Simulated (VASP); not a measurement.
# Ag3Au (Pm-3m) in VASP: single point with LDA

Aim: the single point of Ag3Au with LDA.

Program: VASP 6.6.1. These are calculated values, not measurements. Logs are shortened: lines on timing, memory, paths and dates and some standing lists are left out, and cuts for length are marked.

## Step 1: The cell of the first run

The structure is cubic, space group Pm-3m (No. 221). The conventional cell has a = 4.010 Å, b = 4.010 Å, c = 4.010 Å, α = 90.00°, β = 90.00°, γ = 90.00°. Ag (site symmetry 4/mmm) has 8 Ag at 2.84 Å and 4 Au at 2.84 Å within 3.7 Å. Au (site symmetry m-3m) has 12 Ag at 2.84 Å within 3.7 Å.

## Step 2: Single point, LDA

File INCAR:

```
SYSTEM = Ag3Au
PREC     = Accurate       ! precision mode
ENCUT    = 500            ! plane-wave cutoff, eV
EDIFF    = 1E-6           ! SCF threshold, eV
ISMEAR   = 1              ! smearing method
SIGMA    = 0.05           ! smearing width, eV
LREAL    = .False.        ! projectors in reciprocal space
LASPH    = .True.         ! aspherical terms in the spheres
NELM     = 120            ! most SCF steps
ALGO     = Normal         ! electronic algorithm
ISIF     = 2              ! what is computed and relaxed
LWAVE    = .False.        ! write WAVECAR
LCHARG   = .False.        ! write CHGCAR
GGA      = CA             ! functional
NBANDS   = 30             ! bands
GGA_COMPAT= .False.
```

File KPOINTS:

```
regular mesh
0
Gamma
  6 6 6
  0 0 0
```

File POSCAR:

```
Ag3Au
1.0
    4.0099801345      0.0000000000      0.0000000000
    0.0000000000      4.0099801345      0.0000000000
    0.0000000000      0.0000000000      4.0099801345
Ag Au
3 1
Direct
    0.5000000000      0.0000000000      0.5000000000
    0.0000000000      0.5000000000      0.5000000000
    0.5000000000      0.5000000000      0.0000000000
    0.0000000000      0.0000000000      0.0000000000
```

Potentials or basis: VASP PAW LDA potentials, release 64 (Ag, Au).

Run with:

```console
$ cat potpaw_LDA.64/Ag/POTCAR potpaw_LDA.64/Au/POTCAR > POTCAR
$ mpirun -np 1 vasp_std > vasp.out
```

OUTCAR:

```text
SYSTEM = Ag3Au
   PREC = Accurate
   ENCUT = 500
   EDIFF = 1E-6
   ISMEAR = 1
   LREAL = .False.
   LASPH = .True.
   NELM = 120
   ISIF = 2
   GGA = CA

 ion  position               nearest neighbor table
   1  0.500  0.000  0.500-   2 2.84   3 2.84   4 2.84   3 2.84   4 2.84   2 2.84   3 2.84   3 2.84
                             2 2.84   4 2.84   4 2.84   2 2.84
   2  0.000  0.500  0.500-   1 2.84   3 2.84   4 2.84   3 2.84   4 2.84   1 2.84   4 2.84   4 2.84
                             1 2.84   3 2.84   3 2.84   1 2.84
   3  0.500  0.500  0.000-   1 2.84   2 2.84   4 2.84   1 2.84   2 2.84   1 2.84   4 2.84   1 2.84
                             2 2.84   4 2.84   2 2.84   4 2.84
   4  0.000  0.000  0.000-   1 2.84   2 2.84   3 2.84   1 2.84   2 2.84   2 2.84   3 2.84   2 2.84
                             1 2.84   3 2.84   1 2.84   3 2.84

  LATTYP: Found a simple cubic cell.
 ALAT       =     4.0099801345

  Lattice vectors:

 A1 = (   4.0099801345,   0.0000000000,   0.0000000000)
 A2 = (   0.0000000000,   4.0099801345,   0.0000000000)
 A3 = (   0.0000000000,   0.0000000000,   4.0099801345)

Analysis of symmetry for initial positions (statically):
=====================================================================
 Subroutine PRICEL returns:
 Original cell was already a primitive cell.

 Routine SETGRP: Setting up the symmetry group for a
 simple cubic supercell.

 Subroutine GETGRP returns: Found 48 space group operations
 (whereof 48 operations were pure point group operations)
 out of a pool of 48 trial point group operations.

The static configuration has the point symmetry O_h .

Analysis of symmetry for dynamics (positions and initial velocities):
=====================================================================
 Subroutine PRICEL returns:
 Original cell was already a primitive cell.

 Routine SETGRP: Setting up the symmetry group for a
 simple cubic supercell.

 Subroutine GETGRP returns: Found 48 space group operations
 (whereof 48 operations were pure point group operations)
 out of a pool of 48 trial point group operations.

The dynamic configuration has the point symmetry O_h .

 Subroutine INISYM returns: Found 48 space group operations
 (whereof 48 operations are pure point group operations),
 and found     1 'primitive' translations

----------------------------------------------------------------------------------------

                                     Primitive cell

  volume of cell :      64.4802

  direct lattice vectors                    reciprocal lattice vectors
     4.009980135  0.000000000  0.000000000     0.249377794  0.000000000  0.000000000
     0.000000000  4.009980135  0.000000000     0.000000000  0.249377794  0.000000000
     0.000000000  0.000000000  4.009980135     0.000000000  0.000000000  0.249377794

  length of vectors
     4.009980135  4.009980135  4.009980135     0.249377794  0.249377794  0.249377794

  position of ions in fractional coordinates (direct lattice)
     0.500000000  0.000000000  0.500000000
     0.000000000  0.500000000  0.500000000
     0.500000000  0.500000000  0.000000000
     0.000000000  0.000000000  0.000000000

  ion indices of the primitive-cell ions
   primitive index   ion index
                 1           1
                 2           2
                 3           3
                 4           4

----------------------------------------------------------------------------------------

 KPOINTS: regular mesh

Automatic generation of k-mesh.
 Grid dimensions read from file:
 generate k-points for:    6    6    6

 Generating k-lattice:

  Cartesian coordinates                     Fractional coordinates (reciprocal lattice)
     0.041562966  0.000000000  0.000000000     0.166666667  0.000000000  0.000000000
     0.000000000  0.041562966  0.000000000     0.000000000  0.166666667  0.000000000
     0.000000000  0.000000000  0.041562966     0.000000000  0.000000000  0.166666667

  Length of vectors
     0.041562966  0.041562966  0.041562966

  Shift w.r.t. Gamma in fractional coordinates (k-lattice)
     0.000000000  0.000000000  0.000000000

 Subroutine IBZKPT returns following result:
 ===========================================

 Found     20 irreducible k-points:

 Following reciprocal coordinates:
            Coordinates               Weight
  0.000000  0.000000  0.000000      1.000000
  0.166667  0.000000  0.000000      6.000000
  0.333333  0.000000  0.000000      6.000000
  0.500000  0.000000  0.000000      3.000000
  0.166667  0.166667  0.000000     12.000000
  0.333333  0.166667  0.000000     24.000000
[... 12 lines left out ...]
  0.500000  0.500000  0.333333      6.000000
  0.500000  0.500000  0.500000      1.000000
   k-points           NKPTS =     20   k-points in BZ     NKDIM =     20   number of bands    NBANDS=     30
   number of dos      NEDOS =    301   number of ions     NIONS =      4
   total plane-waves  NPLWV =  27000
   dimension x,y,z NGX =    30 NGY =   30 NGZ =   30
   dimension x,y,z NGXF=    60 NGYF=   60 NGZF=   60
   ions per type =               3   1
   NGX,Y,Z   is equivalent  to a cutoff of  12.44, 12.44, 12.44 a.u.
   NGXF,Y,Z  is equivalent  to a cutoff of  24.87, 24.87, 24.87 a.u.
 SYSTEM =  Ag3Au
   PREC   = accura    normal or accurate (medium, high low for compatibility)
   ISTART =      0    job   : 0-new  1-cont  2-samecut
   ICHARG =      2    charge: 1-file 2-atom 10-const
   ISPIN  =      1    spin polarized calculation?
   LNONCOLLINEAR =      F non collinear calculations
   LSORBIT =      F    spin-orbit coupling
   LASPH  =      T    aspherical Exc in radial PAW
   ENCUT  =  500.0 eV  36.75 Ry    6.06 a.u.   7.31  7.31  7.31*2*pi/ulx,y,z
   NELM   =    120;   NELMIN=  2; NELMDL= -5     # of ELM steps
   EDIFF  = 0.1E-05   stopping-criterion for ELM
   LREAL  =      F    real-space projection
   EDIFFG = 0.1E-04   stopping-criterion for IOM
   NSW    =      0    number of steps for IOM
   IBRION =     -1    ionic relax: 0-MD 1-quasi-New 2-CG
   NFREE  =      0    steps in history (QN), initial steepest desc. (CG)
   ISIF   =      2    stress and relaxation
   ISYM   =      2    0-nonsym 1-usesym 2-fastsym
   POTIM  = 0.5000    time-step for ionic-motion
   TEBEG  =    0.0;   TEEND  =   0.0 temperature during run
   PSTRESS=    0.0 pullay stress
   NELECT =      44.0000    total number of electrons
   NUPDOWN=      -1.0000    fix difference up-down
   EMIN   =  10.00;   EMAX   =-10.00  energy-range for DOS
   EFERMI =   0.00;   METHOD = LEGACY
   ISMEAR =     1;   SIGMA  =   0.05  broadening in eV -4-tet -1-fermi 0-gaus
   EFERMI_NEDOS =   21; number of points for ismear=-14 and -15
   IALGO  =     38    algorithm
   IMIX   =      4    mixing-type and parameters
     AMIX     =   0.40;   BMIX     =  1.00
     AMIX_MAG =   1.60;   BMIX_MAG =  1.00
  volume/ion in A,a.u.               =      16.12       108.78
  Fermi-wavevector in a.u.,A,eV,Ry     =   1.441286  2.723636 28.263455  2.077305
  Thomas-Fermi vector in A             =   2.559935
   LORBIT       =      0    0 simple, 1 ext, 2 COOP (PROOUT), +10 PAW based schemes
   GGA     = CA    functional components
   LHFCALC =     F    Hartree Fock is set to
   AEXX    =    0.0000 exact exchange contribution
   IVDW    =     0    specifies the selected vdW correction
   LEPSILON=     F    determine dielectric tensor
   LRPA    =     F    only Hartree local field effects (RPA)
 non-spin polarized calculation
 Methfessel and Paxton  Order N= 1 SIGMA  =   0.05
  energy-cutoff  :      500.00
  volume of cell :       64.48
 maximum number of plane-waves:      1662
 NGX is ok and might be reduce to    30

 number of electron      43.9999971 magnetization

 Free energy of the ion-electron system (eV)
  ---------------------------------------------------
  ext. energy  EPLUGINS =         0.00000000
  ---------------------------------------------------
  free energy    TOTEN  =       -15.93577878 eV

  energy without entropy =      -15.93291343  energy(sigma->0) =      -15.93482366

 E-fermi :   9.2903     XC(G=0): -13.0174

 val. band max:        9.1213377449   @ k =   0.3333   0.3333   0.0000
 cond. band min:       9.2931308422   @ k =   0.3333   0.3333   0.1667
 fundamental gap:      0.1717930973
 Fermi energy:         9.2903292733

 k-point     1 :       0.0000    0.0000    0.0000
  band No.  band energies     occupation
      1       0.3867      2.00000
      2       2.2761      2.00000
      3       2.2761      2.00000
      4       2.3452      2.00000
      5       2.4880      2.00000
      6       2.4880      2.00000
[... 22 lines left out ...]
     29      19.8507      0.00000
     30      19.8507      0.00000

 k-point     2 :       0.1667    0.0000    0.0000
  band No.  band energies     occupation
      1       0.6941      2.00000
      2       2.4216      2.00000
      3       2.4511      2.00000
      4       2.5118      2.00000
      5       2.5933      2.00000
      6       2.6511      2.00000
[... 22 lines left out ...]
     29      19.2458      0.00000
     30      19.2458      0.00000

 k-point     3 :       0.3333    0.0000    0.0000
  band No.  band energies     occupation
      1       1.5241      2.00000
      2       2.7197      2.00000
      3       2.8776      2.00000
      4       2.8897      2.00000
      5       2.9498      2.00000
      6       3.1358      2.00000
[... 22 lines left out ...]
     29      18.1280      0.00000
     30      18.8018      0.00000

 k-point     4 :       0.5000    0.0000    0.0000
  band No.  band energies     occupation
      1       2.2271      2.00000
      2       2.8429      2.00000
      3       3.1596      2.00000
      4       3.2393      2.00000
      5       3.2761      2.00000
      6       3.3683      2.00000
[... 484 lines left out ...]
     29      23.7312      0.00000
     30      23.7560      0.00000

 k-point    19 :       0.5000    0.5000    0.3333
  band No.  band energies     occupation
      1       2.1712      2.00000
      2       2.5091      2.00000
      3       2.5172      2.00000
      4       2.5172      2.00000
      5       4.1891      2.00000
      6       4.1891      2.00000
[... 22 lines left out ...]
     29      24.1922      0.00000
     30      24.2093      0.00000

 k-point    20 :       0.5000    0.5000    0.5000
  band No.  band energies     occupation
      1       2.0072      2.00000
      2       2.3471      2.00000
      3       2.3471      2.00000
      4       2.3471      2.00000
      5       4.2452      2.00000
      6       4.2452      2.00000
[... 22 lines left out ...]
     29      24.2484      0.00000
     30      24.2512      0.00000

------------------------ aborting loop because EDIFF is reached ----------------------------------------

  FORCE on cell =-STRESS in cart. coord.  units (eV):
  Direction    XX          YY          ZZ          XY          YZ          ZX
  --------------------------------------------------------------------------------------
  -------------------------------------------------------------------------------------
  Total        0.1044403      0.1044403      0.1044403      0.0000000      0.0000000      0.0000000
  in kB        2.5950887      2.5950887      2.5950887      0.0000000      0.0000000      0.0000000
  external PRESSURE =       2.5950887 kB  Pullay stress =       0.0000000 kB

 VOLUME and BASIS-vectors are now :
 -----------------------------------------------------------------------------
  energy-cutoff  :      500.00
  volume of cell :       64.48
      direct lattice vectors                 reciprocal lattice vectors
     4.009980135  0.000000000  0.000000000     0.249377794  0.000000000  0.000000000
     0.000000000  4.009980135  0.000000000     0.000000000  0.249377794  0.000000000
     0.000000000  0.000000000  4.009980135     0.000000000  0.000000000  0.249377794

 POSITION                                       TOTAL-FORCE (eV/Angst)
 -----------------------------------------------------------------------------------
      2.00499      0.00000      2.00499         0.000000      0.000000      0.000000
      0.00000      2.00499      2.00499         0.000000      0.000000      0.000000
      2.00499      2.00499      0.00000         0.000000      0.000000      0.000000
      0.00000      0.00000      0.00000         0.000000      0.000000      0.000000
 -----------------------------------------------------------------------------------
    total drift:                                0.000000      0.000000     -0.000000

  FREE ENERGIE OF THE ION-ELECTRON SYSTEM (eV)
  ---------------------------------------------------
  free  energy   TOTEN  =       -15.9357787804 eV

  energy  without entropy=      -15.9329134320  energy(sigma->0) =      -15.93482366
```

Run time: 29 s. Hardware: 1 thread of Intel Xeon 8481C, shared host; peak memory 0.17 GiB.

What came out:

* Free energy: -15.9358 eV
* Pressure: 0.3 GPa
* Band gap on the k mesh: zero (bands 22 and 23 overlap by 2.10 eV)

Caveat: spin-orbit coupling is left out, which moves the levels of the heavy elements.

The gap in the log of VASP goes by the Fermi energy; the results here count the filled bands.